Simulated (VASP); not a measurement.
# Al (Pm-3m) in VASP: a series of runs

The runs below take Al through single point, with PBEsol, r2SCAN.

Program: VASP 6.6.1. These are calculated values, not measurements. Logs are shortened: lines on timing, memory, paths and dates and some standing lists are left out, and cuts for length are marked.

## (1) The cell of the first run

The structure is cubic, space group Pm-3m (No. 221). Conventional cell: a = 1.991 Å, b = 1.991 Å, c = 1.991 Å, α = 90.00°, β = 90.00°, γ = 90.00°. Within 2.6 Å of Al (site symmetry m-3m) lie 6 Al at 1.99 Å.

This isn't the form of Al at room conditions, which is fcc.

## (2) Single point, PBEsol (7.89 Å³/atom)

INCAR reads:

```
PREC     = Accurate       # precision mode
ENCUT    = 500            # plane-wave cutoff, eV
EDIFF    = 1E-6           # SCF threshold, eV
ISMEAR   = -1             # smearing method
SIGMA    = 0.08           # smearing width, eV
LREAL    = F              # projectors in reciprocal space
LASPH    = T              # aspherical terms in the spheres
NELM     = 120            # most SCF steps
ALGO     = Normal         # electronic algorithm
ISIF     = 2              # what is computed and relaxed
LWAVE    = F              # write WAVECAR
LCHARG   = T              # write CHGCAR
GGA      = PS             # functional
LELF     = T              # ELF
LVHAR    = T            
NBANDS   = 8              # bands
GGA_COMPAT= F
```

KPOINTS reads:

```
Automatic mesh
0
Gamma
  16 16 16
```

POSCAR reads:

```
Al
1.0
    1.9906386326      0.0000000000      0.0000000000
    0.0000000000      1.9906386326      0.0000000000
    0.0000000000      0.0000000000      1.9906386326
Al
1
Direct
    0.0000000000      0.0000000000      0.0000000000
```

Potentials or basis: VASP PAW PBE potentials, release 64 (Al).

Command:

```sh
$ cat potpaw_PBE.64/Al/POTCAR > POTCAR
$ mpirun -np 1 vasp_std > vasp.out
```

OUTCAR:

```text
PREC = Accurate
   ENCUT = 500
   EDIFF = 1E-6
   ISMEAR = -1
   LREAL = F
   LASPH = T
   NELM = 120
   ISIF = 2
   GGA = PS

 ion  position               nearest neighbor table
   1  0.000  0.000  0.000-

  LATTYP: Found a simple cubic cell.
 ALAT       =     1.9906386326

  Lattice vectors:

 A1 = (   1.9906386326,   0.0000000000,   0.0000000000)
 A2 = (   0.0000000000,   1.9906386326,   0.0000000000)
 A3 = (   0.0000000000,   0.0000000000,   1.9906386326)

Analysis of symmetry for initial positions (statically):
=====================================================================
 Subroutine PRICEL returns:
 Original cell was already a primitive cell.

 Routine SETGRP: Setting up the symmetry group for a
 simple cubic supercell.

 Subroutine GETGRP returns: Found 48 space group operations
 (whereof 48 operations were pure point group operations)
 out of a pool of 48 trial point group operations.

The static configuration has the point symmetry O_h .

Analysis of symmetry for dynamics (positions and initial velocities):
=====================================================================
 Subroutine PRICEL returns:
 Original cell was already a primitive cell.

 Routine SETGRP: Setting up the symmetry group for a
 simple cubic supercell.

 Subroutine GETGRP returns: Found 48 space group operations
 (whereof 48 operations were pure point group operations)
 out of a pool of 48 trial point group operations.

The dynamic configuration has the point symmetry O_h .

 Subroutine INISYM returns: Found 48 space group operations
 (whereof 48 operations are pure point group operations),
 and found     1 'primitive' translations

----------------------------------------------------------------------------------------

                                     Primitive cell

  volume of cell :       7.8882

  direct lattice vectors                    reciprocal lattice vectors
     1.990638633  0.000000000  0.000000000     0.502351348  0.000000000  0.000000000
     0.000000000  1.990638633  0.000000000     0.000000000  0.502351348  0.000000000
     0.000000000  0.000000000  1.990638633     0.000000000  0.000000000  0.502351348

  length of vectors
     1.990638633  1.990638633  1.990638633     0.502351348  0.502351348  0.502351348

  position of ions in fractional coordinates (direct lattice)
     0.000000000  0.000000000  0.000000000

  ion indices of the primitive-cell ions
   primitive index   ion index
                 1           1

----------------------------------------------------------------------------------------

 KPOINTS: Automatic mesh

Automatic generation of k-mesh.
 Grid dimensions read from file:
 generate k-points for:   16   16   16

 Generating k-lattice:

  Cartesian coordinates                     Fractional coordinates (reciprocal lattice)
     0.031396959  0.000000000  0.000000000     0.062500000  0.000000000  0.000000000
     0.000000000  0.031396959  0.000000000     0.000000000  0.062500000  0.000000000
     0.000000000  0.000000000  0.031396959     0.000000000  0.000000000  0.062500000

  Length of vectors
     0.031396959  0.031396959  0.031396959

  Shift w.r.t. Gamma in fractional coordinates (k-lattice)
     0.000000000  0.000000000  0.000000000

 Subroutine IBZKPT returns following result:
 ===========================================

 Found    165 irreducible k-points:

 Following reciprocal coordinates:
            Coordinates               Weight
  0.000000  0.000000  0.000000      1.000000
  0.062500  0.000000  0.000000      6.000000
  0.125000  0.000000  0.000000      6.000000
  0.187500  0.000000  0.000000      6.000000
  0.250000  0.000000  0.000000      6.000000
  0.312500  0.000000  0.000000      6.000000
[... 16 lines left out ...]
  0.437500  0.125000  0.000000     24.000000
  0.500000  0.125000  0.000000     12.000000
 [... further k-points ...]
   k-points           NKPTS =    165   k-points in BZ     NKDIM =    165   number of bands    NBANDS=      8
   number of dos      NEDOS =    301   number of ions     NIONS =      1
   total plane-waves  NPLWV =   4096
   dimension x,y,z NGX =    16 NGY =   16 NGZ =   16
   dimension x,y,z NGXF=    32 NGYF=   32 NGZF=   32
   ions per type =               1
   NGX,Y,Z   is equivalent  to a cutoff of  13.36, 13.36, 13.36 a.u.
   NGXF,Y,Z  is equivalent  to a cutoff of  26.72, 26.72, 26.72 a.u.
 SYSTEM =  unknown system
   PREC   = accura    normal or accurate (medium, high low for compatibility)
   ISTART =      0    job   : 0-new  1-cont  2-samecut
   ICHARG =      2    charge: 1-file 2-atom 10-const
   ISPIN  =      1    spin polarized calculation?
   LNONCOLLINEAR =      F non collinear calculations
   LSORBIT =      F    spin-orbit coupling
   LASPH  =      T    aspherical Exc in radial PAW
   ENCUT  =  500.0 eV  36.75 Ry    6.06 a.u.   3.63  3.63  3.63*2*pi/ulx,y,z
   NELM   =    120;   NELMIN=  2; NELMDL= -5     # of ELM steps
   EDIFF  = 0.1E-05   stopping-criterion for ELM
   LREAL  =      F    real-space projection
   EDIFFG = 0.1E-04   stopping-criterion for IOM
   NSW    =      0    number of steps for IOM
   IBRION =     -1    ionic relax: 0-MD 1-quasi-New 2-CG
   NFREE  =      0    steps in history (QN), initial steepest desc. (CG)
   ISIF   =      2    stress and relaxation
   ISYM   =      2    0-nonsym 1-usesym 2-fastsym
   POTIM  = 0.5000    time-step for ionic-motion
   TEBEG  =    0.0;   TEEND  =   0.0 temperature during run
   PSTRESS=    0.0 pullay stress
   NELECT =       3.0000    total number of electrons
   NUPDOWN=      -1.0000    fix difference up-down
   EMIN   =  10.00;   EMAX   =-10.00  energy-range for DOS
   EFERMI =   0.00;   METHOD = LEGACY
   ISMEAR =    -1;   SIGMA  =   0.08  broadening in eV -4-tet -1-fermi 0-gaus
   EFERMI_NEDOS =   21; number of points for ismear=-14 and -15
   IALGO  =     38    algorithm
   IMIX   =      4    mixing-type and parameters
     AMIX     =   0.40;   BMIX     =  1.00
     AMIX_MAG =   1.60;   BMIX_MAG =  1.00
  volume/ion in A,a.u.               =       7.89        53.23
  Fermi-wavevector in a.u.,A,eV,Ry     =   1.186104  2.241412 19.141261  1.406843
  Thomas-Fermi vector in A             =   2.322284
   LORBIT       =      0    0 simple, 1 ext, 2 COOP (PROOUT), +10 PAW based schemes
   GGA     = PS    functional components
   LHFCALC =     F    Hartree Fock is set to
   AEXX    =    0.0000 exact exchange contribution
   IVDW    =     0    specifies the selected vdW correction
   LEPSILON=     F    determine dielectric tensor
   LRPA    =     F    only Hartree local field effects (RPA)
 non-spin polarized calculation
  energy-cutoff  :      500.00
  volume of cell :        7.89
 maximum number of plane-waves:       211
 NGX is ok and might be reduce to    16

 number of electron       3.0000000 magnetization

 Free energy of the ion-electron system (eV)
  ---------------------------------------------------
  ext. energy  EPLUGINS =         0.00000000
  ---------------------------------------------------
  free energy    TOTEN  =         2.14375723 eV

  energy without entropy =        2.14999425  energy(sigma->0) =        2.14687574

 E-fermi :  18.1414     XC(G=0): -13.3037

 val. band max:       17.9905217417   @ k =   0.5000   0.5000   0.1250
 cond. band min:      18.1495309786   @ k =   0.5000   0.4375   0.3125
 fundamental gap:      0.1590092370
 Fermi energy:        18.1414136191

 k-point     1 :       0.0000    0.0000    0.0000
  band No.  band energies     occupation
      1       1.2932      2.00000
      2      28.1472      0.00000
      3      28.1472      0.00000
      4      36.7475      0.00000
      5      36.7475      0.00000
      6      36.7475      0.00000
      7      49.5381      0.00000
      8      59.5515      0.00000

 k-point     2 :       0.0625    0.0000    0.0000
  band No.  band energies     occupation
      1       1.4386      2.00000
      2      27.2534      0.00000
      3      28.2740      0.00000
      4      36.8185      0.00000
      5      36.8185      0.00000
      6      37.4179      0.00000
      7      50.0468      0.00000
      8      58.4340      0.00000

 k-point     3 :       0.1250    0.0000    0.0000
  band No.  band energies     occupation
      1       1.8725      2.00000
      2      25.1716      0.00000
      3      28.6504      0.00000
      4      37.0294      0.00000
      5      37.0294      0.00000
      6      38.8760      0.00000
      7      51.5014      0.00000
      8      56.1718      0.00000

 k-point     4 :       0.1875    0.0000    0.0000
  band No.  band energies     occupation
      1       2.5891      2.00000
      2      22.6338      0.00000
      3      29.2644      0.00000
      4      37.3744      0.00000
      5      37.3744      0.00000
      6      40.5218      0.00000
      7      53.6899      0.00000
      8      53.7480      0.00000

 k-point     5 :       0.2500    0.0000    0.0000
  band No.  band energies     occupation
      1       3.5786      2.00000
      2      19.9788      0.00000
      3      30.0902      0.00000
      4      37.8406      0.00000
      5      37.8406      0.00000
      6      42.1741      0.00000
      7      51.4746      0.00000
      8      51.4746      0.00000
[... 177 lines left out ...]
 k-point    22 :       0.3750    0.1250    0.0000
  band No.  band energies     occupation
      1       6.8427      2.00000
      2      15.3723      2.00000
      3      29.8280      0.00000
      4      35.9906      0.00000
      5      39.4297      0.00000
      6      44.5198      0.00000
      7      47.6693      0.00000
      8      48.1569      0.00000

 k-point    23 :       0.4375    0.1250    0.0000
  band No.  band energies     occupation
      1       8.4759      2.00000
      2      13.1270      2.00000
      3      31.1614      0.00000
      4      34.7868      0.00000
      5      39.9811      0.00000
      6      45.0833      0.00000
      7      46.5510      0.00000
      8      47.6027      0.00000

 k-point    24 :       0.5000    0.1250    0.0000
  band No.  band energies     occupation
      1       9.6553      2.00000
      2      11.7416      2.00000
      3      32.0609      0.00000
      4      33.8881      0.00000
      5      40.2153      0.00000
      6      45.9947      0.00000
      7      46.1267      0.00000
      8      46.5720      0.00000

 [... further k-points ...]

------------------------ aborting loop because EDIFF is reached ----------------------------------------

  FORCE on cell =-STRESS in cart. coord.  units (eV):
  Direction    XX          YY          ZZ          XY          YZ          ZX
  --------------------------------------------------------------------------------------
  -------------------------------------------------------------------------------------
  Total       16.1694706     16.1694706     16.1694706      0.0000000     -0.0000000     -0.0000000
  in kB     3284.1962421   3284.1962421   3284.1962421      0.0000000     -0.0000000     -0.0000000
  external PRESSURE =    3284.1962421 kB  Pullay stress =       0.0000000 kB

 VOLUME and BASIS-vectors are now :
 -----------------------------------------------------------------------------
  energy-cutoff  :      500.00
  volume of cell :        7.89
      direct lattice vectors                 reciprocal lattice vectors
     1.990638633  0.000000000  0.000000000     0.502351348  0.000000000  0.000000000
     0.000000000  1.990638633  0.000000000     0.000000000  0.502351348  0.000000000
     0.000000000  0.000000000  1.990638633     0.000000000  0.000000000  0.502351348

 POSITION                                       TOTAL-FORCE (eV/Angst)
 -----------------------------------------------------------------------------------
      0.00000      0.00000      0.00000         0.000000      0.000000      0.000000
 -----------------------------------------------------------------------------------
    total drift:                                0.000000     -0.000000      0.000000

  FREE ENERGIE OF THE ION-ELECTRON SYSTEM (eV)
  ---------------------------------------------------
  free  energy   TOTEN  =         2.1437572308 eV

  energy  without entropy=        2.1499942496  energy(sigma->0) =        2.14687574
```

It took 6.5 s on 1 thread of Intel Xeon 8259CL, shared host; peak memory 0.11 GiB.

What came out:

```
Free energy            : 2.1438 eV
Pressure               : 328.4 GPa
Band gap on the k mesh : zero (an odd number of electrons rules out a gap without spin polarisation)
```

Levels at points of the mesh, in eV from the Fermi level:
```csv
k point,band 1,band 2,band 3,band 4
"(0.00, 0.00, 0.00)",-16.85,10.01,10.01,18.61
"(0.50, 0.00, 0.00)",-8.96,-6.96,15.21,21.56
"(0.50, 0.50, 0.00)",-1.71,-0.56,-0.56,4.43
"(0.50, 0.50, 0.50)",4.95,4.95,4.95,8.22
```

Caveat: the cell stands under pressure; the PAW data sets were made with another functional, which shifts forces and pressure a little.

## (3) Single point, r2SCAN

This run uses another cell than the first one, of 19.72 Å³/atom.

POSCAR reads:

```
Al
1.0
    2.7017122863      0.0000000000      0.0000000000
    0.0000000000      2.7017122863      0.0000000000
    0.0000000000      0.0000000000      2.7017122863
Al
1
Direct
    0.0000000000      0.0000000000      0.0000000000
```

INCAR.step1 reads:

```
PREC = Accurate
ENCUT = 550
ISMEAR = -1
SIGMA = 0.08
LREAL = False
LASPH = True
NELM = 120
NBANDS = 8
GGA = PE
ALGO = Normal
EDIFF = 1E-5
LWAVE = True
LCHARG = False
GGA_COMPAT = False
```

INCAR.step2 reads:

```
PREC = Accurate
ENCUT = 550
EDIFF = 1E-6
ISMEAR = -1
SIGMA = 0.08
LREAL = False
LASPH = True
NELM = 120
ALGO = Normal
ISIF = 2
LWAVE = False
LCHARG = False
METAGGA = R2SCAN
LMIXTAU = True
NBANDS = 8
ISTART = 1
GGA_COMPAT = False
```

KPOINTS reads:

```
regular mesh
0
Gamma
  16 16 16
```

Potentials or basis: VASP PAW PBE potentials, release 64 (Al).

Command:

```sh
$ cat potpaw_PBE.64/Al/POTCAR > POTCAR
$ cp INCAR.step1 INCAR
$ mpirun -np 1 vasp_std > vasp.out
$ cp INCAR.step2 INCAR
$ mpirun -np 1 vasp_std > vasp.out
```

Run time: 74 s. Hardware: 1 thread of Intel Xeon 8259CL, shared host; peak memory 0.15 GiB.

Results (log left out):

| Item | Value |
| --- | --- |
| Free energy | -6.2829 eV |
| Pressure | 0.2 GPa |
| Band gap on the k mesh | zero (an odd number of electrons rules out a gap without spin polarisation) |

Levels at points of the mesh, in eV from the Fermi level:
```
           k point  band 1  band 2  band 3  band 4  band 5  band 6
(0.00, 0.00, 0.00)  -10.25    8.48    8.48    9.97    9.97    9.97
(0.50, 0.00, 0.00)   -5.47   -4.45   11.28   13.88   13.88   15.23
(0.50, 0.50, 0.00)   -0.62   -0.62    0.03    2.37   17.91   18.01
(0.50, 0.50, 0.50)    3.18    3.18    3.18    5.84    5.84    5.84
```

Caveat: the PAW data sets were made with another functional, which shifts forces and pressure a little.

The gap in the log of VASP goes by the Fermi energy; the results here count the filled bands.